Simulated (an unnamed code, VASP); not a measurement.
Si2Ni in VASP and in the unnamed code

Contents of INCAR:

```
SYSTEM = Si2Ni
ALGO = Normal ; EDIFF = 1E-6
ENCUT = 520 ; GGA = PS
ISIF = 2 ; ISMEAR = 0
LASPH = .TRUE. ; LCHARG = .FALSE.
LREAL = .FALSE. ; LWAVE = .FALSE.
NBANDS = 37 ; NELM = 80
PREC = Accurate ; SIGMA = 0.15
```

File KPOINTS:

```
k-points
0
G
  14 14 5
  0 0 0
```

Contents of POSCAR:

```
Si2Ni
1.0
    2.6957048481     -2.6957048481      0.0000000000
    2.6957048481      0.0000000000     -2.6957048481
    6.2901576927      4.9420356981      4.9420356981
Si Ni
6 3
Direct
    0.5972055550      0.5972055550      0.4166833333
    0.9861055550     -0.0138944450      0.0833500000
    0.2083055550      0.2083055550      0.7500166667
    0.5138555550      0.5138555550      0.9166833333
    0.9027555550     -0.0972444450      0.5833500000
    0.2916555550      0.2916555550      0.2500166667
    0.2499805550      0.2499805550      0.5000166667
    0.6388805550      0.6388805550      0.1666833333
    0.8610805550     -0.1389194450      0.8333500000
```

Input for the unnamed code:

```yaml
crystal:
  lattice:
    - [2.6957048481, -2.6957048481, 0.0]
    - [2.6957048481, 0.0, -2.6957048481]
    - [6.2901576927, 4.9420356981, 4.9420356981]
  atoms:
    - { symbol: Si, position: [0.597205555, 0.597205555, 0.4166833333] }
    - { symbol: Si, position: [0.986105555, -0.013894445, 0.08335] }
    - { symbol: Si, position: [0.208305555, 0.208305555, 0.7500166667] }
    - { symbol: Si, position: [0.513855555, 0.513855555, 0.9166833333] }
    - { symbol: Si, position: [0.902755555, -0.097244445, 0.58335] }
    - { symbol: Si, position: [0.291655555, 0.291655555, 0.2500166667] }
    - { symbol: Ni, position: [0.249980555, 0.249980555, 0.5000166667] }
    - { symbol: Ni, position: [0.638880555, 0.638880555, 0.1666833333] }
    - { symbol: Ni, position: [0.861080555, -0.138919445, 0.83335] }
basis:
  ecutwfc: 420
kpoints:
  mp_grid: { grid: [14, 14, 5] }
hamiltonian:
  xc: pbesol
scf:
  occupations: { method: gaussian, width: 0.15 }
output:
  forces: true
  stress: true
  eigenvalues: true
```

Alike in both runs: task single point; functional PBEsol; k mesh 14 × 14 × 5; occupations gaussian, width 0.15 eV; no spin polarisation.

```csv
,VASP,unnamed code
version,VASP 6.6.1,unnamed code
potentials or method,"VASP PAW PBE potentials, release 64 (Si, Ni)","scalar-relativistic, plane waves, PAW"
plane-wave cutoff (eV),520,420
valence electrons in the cell,54,78
```

|  | VASP | unnamed code | unnamed code less VASP |
| --- | --- | --- | --- |
| gap on the k mesh at the Fermi level (eV) | none | none | - |
| pressure (GPa) | 0.5 | 0.2 | -0.29 |
| traceless stress, the component that is largest in VASP (GPa) | -3.34 | -3.39 | -0.059 |
| rms of the force components (eV/Å) | 0.263 | 0.266 | +0.0033 |

VASP's potentials were made for PBE, not for PBEsol. Atom by atom the forces differ by 0.005 eV/Å (rms over components). A gap of «none» marks a metal or a gap that the smearing closes. VASP's potentials hold 54 valence electrons a cell and the unnamed code's 78, so a difference there can come from the potentials and not from the codes.

Time and hardware:

- unnamed code: 51 s of wall time on 2 threads of an Arm Neoverse V2, started by `dft run input.yaml --threads 2 --pin off --max-ram 5120MiB --backend cpu --events-out ev --progress --plain --runs-dir out`.

Each run was timed once on a shared host, so it is rough. A run may also have computed things that aren't shown. The unnamed code was a development build.
